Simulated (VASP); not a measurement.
# Be4F7 (Cmmm) in VASP: single point with PBE

Aim: the single point of Be4F7 with PBE.

Program: VASP 6.6.1. These are calculated values, not measurements. Logs are shortened: lines on timing, memory, paths and dates and some standing lists are left out, and cuts for length are marked.

### 1 The cell of the first run

It takes space group Cmmm (No. 65, orthorhombic). Conventional cell: a = 4.799 Å, b = 11.453 Å, c = 6.777 Å, α = 90.00°, β = 90.00°, γ = 90.00°. Be (site symmetry mm2) has 3 F at 1.28 to 1.43 Å within 1.7 Å. Within 1.9 Å of Be (site symmetry m2m) lie 4 F at 1.43 to 1.65 Å. F (site symmetry mmm) has 2 Be at 1.43 Å within 1.9 Å. Within 1.7 Å of F (site symmetry m) lie 2 Be at 1.28 to 1.65 Å. Within 1.9 Å of F (site symmetry 2/m) lie 2 Be at 1.43 Å.

The cell was generated, and may not be a known phase.

### 2 Single point, PBE, collinear spin

File INCAR:

```
PREC = Accurate
ENCUT = 520
EDIFF = 1E-6
ISMEAR = 0
SIGMA = 0.1
LREAL = False
LASPH = True
NELM = 150
ALGO = Normal
ISIF = 2
LWAVE = False
LCHARG = True
ISPIN = 2
MAGMOM = 0 0 0 0 1 1 1 1 1 1 1
LORBIT = 11
GGA = PE
LELF = True
LVHAR = True
NBANDS = 44
```

File KPOINTS:

```
Automatic mesh
0
Gamma
  4 4 4
```

File POSCAR:

```
Be4F7
1.0
    2.3993390300     -5.7266407500      0.0000000000
    2.3993390300      5.7266407500      0.0000000000
    0.0000000000      0.0000000000      6.7773861100
Be F
4 7
Direct
    0.5000000000      0.5000000000      0.7895990000
    0.5000000000      0.5000000000      0.2104010000
    0.3173019000      0.6826981000      0.5000000000
    0.6826981000      0.3173019000      0.5000000000
    0.5000000000      0.5000000000      0.0000000000
    0.4031487500      0.5968512500      0.6955978400
    0.5968512500      0.4031487500      0.6955978400
    0.4031487500      0.5968512500      0.3044021600
    0.5968512500      0.4031487500      0.3044021600
    0.5000000000      0.0000000000      0.5000000000
    0.0000000000      0.5000000000      0.5000000000
```

Potentials or basis: VASP PAW PBE potentials, release 64 (Be, F).

On the command line:

```console
> cat potpaw_PBE.64/Be/POTCAR potpaw_PBE.64/F/POTCAR > POTCAR
> mpirun -np 1 vasp_std > vasp.out
```

OUTCAR:

```text
PREC = Accurate
   ENCUT = 520
   EDIFF = 1E-6
   ISMEAR = 0
   LREAL = False
   LASPH = True
   NELM = 150
   ISIF = 2
   ISPIN = 2
   LORBIT = 11
   GGA = PE

 ion  position               nearest neighbor table
   1  0.500  0.500  0.790-   6 1.28   7 1.28   5 1.43
   2  0.500  0.500  0.210-   8 1.28   9 1.28   5 1.43
   3  0.317  0.683  0.500-  10 1.43  11 1.43   6 1.65   8 1.65
   4  0.683  0.317  0.500-  10 1.43  11 1.43   7 1.65   9 1.65
   5  0.500  0.500  0.000-   1 1.43   2 1.43
   6  0.403  0.597  0.696-   1 1.28   3 1.65
   7  0.597  0.403  0.696-   1 1.28   4 1.65
   8  0.403  0.597  0.304-   2 1.28   3 1.65
   9  0.597  0.403  0.304-   2 1.28   4 1.65
  10  0.500  0.000  0.500-   3 1.43   4 1.43
  11  0.000  0.500  0.500-   3 1.43   4 1.43

  LATTYP: Found a base centered orthorhombic cell.
 ALAT       =     4.7986780600
 B/A-ratio  =     2.3867576355
 C/A-ratio  =     1.4123444051

  Lattice vectors:

 A1 = (   2.3993390300,  -5.7266407500,   0.0000000000)
 A2 = (   2.3993390300,   5.7266407500,   0.0000000000)
 A3 = (   0.0000000000,   0.0000000000,   6.7773861100)

Analysis of symmetry for initial positions (statically):
=====================================================================
 Subroutine PRICEL returns:
 Original cell was already a primitive cell.

 Routine SETGRP: Setting up the symmetry group for a
 base centered orthorhombic supercell.

 Subroutine GETGRP returns: Found  8 space group operations
 (whereof  8 operations were pure point group operations)
 out of a pool of  8 trial point group operations.

The static configuration has the point symmetry D_2h.

Analysis of symmetry for dynamics (positions and initial velocities):
=====================================================================
 Subroutine PRICEL returns:
 Original cell was already a primitive cell.

 Routine SETGRP: Setting up the symmetry group for a
 base centered orthorhombic supercell.

 Subroutine GETGRP returns: Found  8 space group operations
 (whereof  8 operations were pure point group operations)
 out of a pool of  8 trial point group operations.

The dynamic configuration has the point symmetry D_2h.

[... 173 lines left out ...]
  free energy    TOTEN  =       -55.19287455 eV

  energy without entropy =      -55.18662496  energy(sigma->0) =      -55.18974976

 E-fermi :   2.8094     XC(G=0):  -6.7648

 val. band max:        2.7646343859   @ k =  -0.2500   0.2500   0.5000
 cond. band min:       2.8814485809   @ k =  -0.2500   0.2500   0.5000
 fundamental gap:      0.1168141950
 Fermi energy:         2.8094045759

 spin component 1

 k-point     1 :       0.0000    0.0000    0.0000
  band No.  band energies     occupation
      1     -27.7099      1.00000
      2     -27.1088      1.00000
      3     -27.0641      1.00000
      4     -26.9480      1.00000
      5     -26.8302      1.00000
      6     -26.6797      1.00000
[... 892 lines left out ...]
     39       9.3395      0.00000
     40       9.9349      0.00000
 Fermi energy:         2.8094045759

 spin component 2

 k-point     1 :       0.0000    0.0000    0.0000
  band No.  band energies     occupation
      1     -27.7099      1.00000
      2     -27.1088      1.00000
      3     -27.0641      1.00000
      4     -26.9480      1.00000
      5     -26.8302      1.00000
      6     -26.6797      1.00000
[... 892 lines left out ...]
     39       9.3394      0.00000
     40       9.9346      0.00000
 [bands above 40 left out]

------------------------ aborting loop because EDIFF is reached ----------------------------------------

  FORCE on cell =-STRESS in cart. coord.  units (eV):
  Direction    XX          YY          ZZ          XY          YZ          ZX
  --------------------------------------------------------------------------------------
  -------------------------------------------------------------------------------------
  Total       10.1319788     35.7344297     15.3720433      0.0000000      0.0000000      0.0000000
  in kB       87.1607730    307.4069318    132.2386474      0.0000000      0.0000000      0.0000000
  external PRESSURE =     175.6021174 kB  Pullay stress =       0.0000000 kB

 VOLUME and BASIS-vectors are now :
 -----------------------------------------------------------------------------
  energy-cutoff  :      520.00
  volume of cell :      186.24
      direct lattice vectors                 reciprocal lattice vectors
     2.399339030 -5.726640750  0.000000000     0.208390725 -0.087311222  0.000000000
     2.399339030  5.726640750  0.000000000     0.208390725  0.087311222  0.000000000
     0.000000000  0.000000000  6.777386110     0.000000000  0.000000000  0.147549510

 POSITION                                       TOTAL-FORCE (eV/Angst)
 -----------------------------------------------------------------------------------
      2.39934      0.00000      5.35142         0.000000     -0.000000      5.064757
      2.39934      0.00000      1.42597        -0.000000     -0.000000     -5.064757
      2.39934      2.09249      3.38869         0.000000     -2.677274     -0.000000
      2.39934     -2.09249      3.38869         0.000000      2.677274     -0.000000
      2.39934      0.00000      0.00000         0.000000     -0.000000     -0.000000
      2.39934      1.10926      4.71434         0.000000      7.272818     -4.058654
      2.39934     -1.10926      4.71434         0.000000     -7.272818     -4.058654
      2.39934      1.10926      2.06305         0.000000      7.272818      4.058654
      2.39934     -1.10926      2.06305         0.000000     -7.272818      4.058654
      1.19967     -2.86332      3.38869         0.000000     -0.000000     -0.000000
      1.19967      2.86332      3.38869         0.000000     -0.000000     -0.000000
 -----------------------------------------------------------------------------------
    total drift:                                0.000000     -0.000000     -0.000000

  FREE ENERGIE OF THE ION-ELECTRON SYSTEM (eV)
  ---------------------------------------------------
  free  energy   TOTEN  =       -55.1928745546 eV

  energy  without entropy=      -55.1866249610  energy(sigma->0) =      -55.18974976

 total charge

# of ion       s       p       d       tot
------------------------------------------
    1        0.672   1.596   0.000   2.269
    2        0.672   1.596   0.000   2.269
    3        0.455   0.925   0.000   1.380
    4        0.455   0.925   0.000   1.380
    5        1.743   4.518   0.000   6.261
    6        1.747   4.527   0.000   6.274
    7        1.747   4.527   0.000   6.274
    8        1.747   4.527   0.000   6.274
    9        1.747   4.527   0.000   6.274
   10        1.738   4.533   0.000   6.271
   11        1.738   4.533   0.000   6.271
--------------------------------------------------
tot         14.464  36.732   0.000  51.196

 magnetization (x)

# of ion       s       p       d       tot
------------------------------------------
    1       -0.000   0.000   0.000   0.000
    2       -0.000   0.000   0.000   0.000
    3        0.000   0.000   0.000   0.000
    4        0.000   0.000   0.000   0.000
    5       -0.000   0.000   0.000  -0.000
    6       -0.000  -0.000   0.000  -0.000
    7       -0.000  -0.000   0.000  -0.000
    8       -0.000  -0.000   0.000  -0.000
    9       -0.000  -0.000   0.000  -0.000
   10        0.000  -0.000   0.000  -0.000
   11        0.000  -0.000   0.000  -0.000
--------------------------------------------------
tot         -0.000   0.000   0.000   0.000
```

OSZICAR:

```text
N       E                     dE             d eps       ncg     rms          rms(c)
DAV:   1     0.438633921279E+03    0.43863E+03   -0.29794E+04  3752   0.116E+03
DAV:   2    -0.273616350306E+02   -0.46600E+03   -0.45570E+03  4500   0.317E+02
DAV:   3    -0.574898380657E+02   -0.30128E+02   -0.29979E+02  4592   0.837E+01
DAV:   4    -0.578072985441E+02   -0.31746E+00   -0.31712E+00  4344   0.989E+00
DAV:   5    -0.578103975409E+02   -0.30990E-02   -0.30986E-02  4676   0.924E-01    0.236E+01
DAV:   6    -0.541939519129E+02    0.36164E+01   -0.19783E+01  4008   0.211E+01    0.659E+00
DAV:   7    -0.549194352679E+02   -0.72548E+00   -0.19826E+00  3872   0.599E+00    0.324E+00
DAV:   8    -0.551860062084E+02   -0.26657E+00   -0.53657E-01  4240   0.256E+00    0.171E+00
DAV:   9    -0.551856803489E+02    0.32586E-03   -0.15844E-01  4292   0.177E+00    0.584E-01
DAV:  10    -0.551907914594E+02   -0.51111E-02   -0.15339E-02  4200   0.626E-01    0.148E-01
DAV:  11    -0.551921685754E+02   -0.13771E-02   -0.33742E-03  4164   0.182E-01    0.883E-02
DAV:  12    -0.551927194904E+02   -0.55092E-03   -0.21748E-03  4100   0.168E-01    0.483E-02
DAV:  13    -0.551928459978E+02   -0.12651E-03   -0.19841E-04  4136   0.729E-02    0.171E-02
DAV:  14    -0.551928693489E+02   -0.23351E-04   -0.57490E-05  4160   0.384E-02    0.912E-03
DAV:  15    -0.551928718511E+02   -0.25022E-05   -0.28951E-05  4028   0.232E-02    0.476E-03
DAV:  16    -0.551928742431E+02   -0.23920E-05   -0.69483E-06  3640   0.138E-02    0.211E-03
DAV:  17    -0.551928745546E+02   -0.31156E-06   -0.12008E-06  3236   0.623E-03
   1 F= -.55192875E+02 E0= -.55189750E+02  d E =-.624959E-02  mag=    -0.0001
```

Run time: 8.3 min. Hardware: 1 thread of Intel Xeon 8481C, shared host; peak memory 0.54 GiB.

Results:

| Item | Value |
| --- | --- |
| Free energy | -55.1929 eV |
| Pressure | 17.6 GPa |
| Largest force | 8.329 eV/Å |
| Net moment | 0.00 μB per cell |
| Valence electrons inside the program's atomic spheres | Be 2.27, 1.38 (each value once); F 6.26, 6.27 (each value once) |

Forces in eV/Å, atoms in the order of the input:
```
Be   0.000  0.000  5.065
Be   0.000  0.000 -5.065
Be   0.000 -2.677  0.000
Be   0.000  2.677  0.000
F    0.000  0.000  0.000
F    0.000  7.273 -4.059
F    0.000 -7.273 -4.059
F    0.000  7.273  4.059
F    0.000 -7.273  4.059
F    0.000  0.000  0.000
F    0.000  0.000  0.000
```

Stress tensor (GPa, compression positive):
```
 8.72  0.00  0.00
 0.00 30.74  0.00
 0.00  0.00 13.22
```

Caveat: the stress differs along the axes, from 9 to 31 GPa; forces of over 1 eV/Å act on the atoms, so gaps and moduli don't describe the material at rest.
